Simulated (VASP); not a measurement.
A run of VASP 6.6.1 is set up as follows.

File INCAR:

```
SYSTEM = AgRh4
ALGO     = Fast           ! electronic algorithm
EDIFF    = 1E-6           ! SCF threshold, eV
EDIFFG   = -0.04          ! ionic threshold
ENCUT    = 600            ! plane-wave cutoff, eV
GGA      = PE             ! functional
IBRION   = 2              ! ionic algorithm
ISIF     = 3              ! what is computed and relaxed
ISMEAR   = 0              ! smearing method
LASPH    = .TRUE.         ! aspherical terms in the spheres
LCHARG   = .FALSE.        ! write CHGCAR
LREAL    = .FALSE.        ! projectors in reciprocal space
LWAVE    = .FALSE.        ! write WAVECAR
NELM     = 60             ! most SCF steps
NSW      = 90             ! ionic steps
PREC     = Accurate       ! precision mode
SIGMA    = 0.1            ! smearing width, eV
```

Contents of KPOINTS:

```
k-points
0
G
  6 6 6
  0 0 0
```

File POSCAR:

```
AgRh4
1.0
   -2.6329190200      2.6329190200      2.6329190200
    2.6329190200     -2.6329190200      2.6329190200
    2.6329190200      2.6329190200     -2.6329190200
Ag Rh
1 4
Direct
    0.0000000000      0.0000000000      0.0000000000
    0.0000000000      0.0000000000      0.5000000000
    0.0000000000      0.5000000000      0.0000000000
    0.5000000000      0.0000000000      0.0000000000
    0.5000000000      0.5000000000      0.5000000000
```

Potentials or basis: VASP PAW PBE potentials, release 64 (Ag, Rh_pv).

Launch:

```bash
$ cat potpaw_PBE.64/Ag/POTCAR potpaw_PBE.64/Rh_pv/POTCAR > POTCAR
$ mpirun -np 1 vasp_std > vasp.out
```

Task: Predict the relaxed volume.

Result: 18.85 Å³/atom.

Task: Predict the relaxed cell.

Result: a = 4.965 Å, b = 4.965 Å, c = 4.965 Å, α = 109.47°, β = 109.47°, γ = 109.47°.

Task: What does it give for the band gap on the k mesh?

Result: Zero (an odd number of electrons rules out a gap without spin polarisation).

Task: Estimate the space group after relaxing (to 0.1 Å).

Result: Im-3m (No. 229).

Final structure:
```
Ag Rh
1.0
    -2.86682    2.86682    2.86682
     2.86682   -2.86682    2.86682
     2.86682    2.86682   -2.86682
Ag Rh
1 4
Direct
  0.00000 0.00000 0.00000
  0.00000 0.00000 0.50000
  0.00000 0.50000 0.00000
  0.50000 0.00000 0.00000
  0.50000 0.50000 0.50000
```

Caveat: the volume moved by over 15 % at a fixed basis, so the end points are rough.

Timing: the PBE cell relaxation behind this (5 atoms in its input) took 6.7 min on one MPI rank of Intel Xeon Platinum 8259CL (Skylake/Cascade Lake). The host was shared with other jobs, which can slow a run.
